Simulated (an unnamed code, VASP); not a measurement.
## Two plane-wave programs on NaH

```
Na H
1.0
     3.05379    0.57774    0.57774
     0.57774    3.05379    0.57774
     0.57774    0.57774    3.05379
Na H
1 1
Direct
  0.00000 0.00000 0.00000
  0.50000 0.50000 0.50000
```

Alike in both runs: task single point; functional LDA; k mesh 12 × 12 × 12; occupations gaussian, width 0.05 eV; no spin polarisation.

|  | VASP | unnamed code |
| --- | --- | --- |
| version | VASP 6.6.1 | unnamed code |
| potentials or method | VASP PAW LDA potentials, release 64 (Na_pv, H) | scalar-relativistic, plane waves, PAW |
| plane-wave cutoff (eV) | 520 | 420 |
| valence electrons in the cell | 8 | 10 |

|  | VASP | unnamed code | unnamed code less VASP |
| --- | --- | --- | --- |
| gap on the k mesh at the Fermi level (eV) | 3.06 | 3.06 | +0.002 |
| least direct gap on the mesh (eV) | 4.41 | 4.41 | +0.005 |
| pressure (GPa) | -0.2 | -0.2 | +0.05 |
| traceless stress, the component that is largest in VASP (GPa) | 1.88 | 1.88 | -0.001 |

LDA's correlation is that of Perdew and Zunger in VASP and of Perdew and Wang (1992) in the unnamed code. VASP's potentials hold 8 valence electrons a cell and the unnamed code's 10, so a difference there can come from the potentials and not from the codes.

How long it took:

|  | VASP | unnamed code |
| --- | --- | --- |
| wall time | not given | 2.7 s |
| run on | 1 core | 1 thread |
| processor | Intel Xeon Platinum 8259CL (Skylake/Cascade Lake) | not recorded |
| launch command | `mpirun -np 1 vasp_std > vasp.out` | `dft run input.yaml --threads 1 --pin off --max-ram 1228MiB --backend cpu --events-out ev --progress --plain --runs-dir out` |

Each run was timed once on a host shared with other jobs, which can slow it. A run may also have computed things that aren't shown. The unnamed code was a development build.
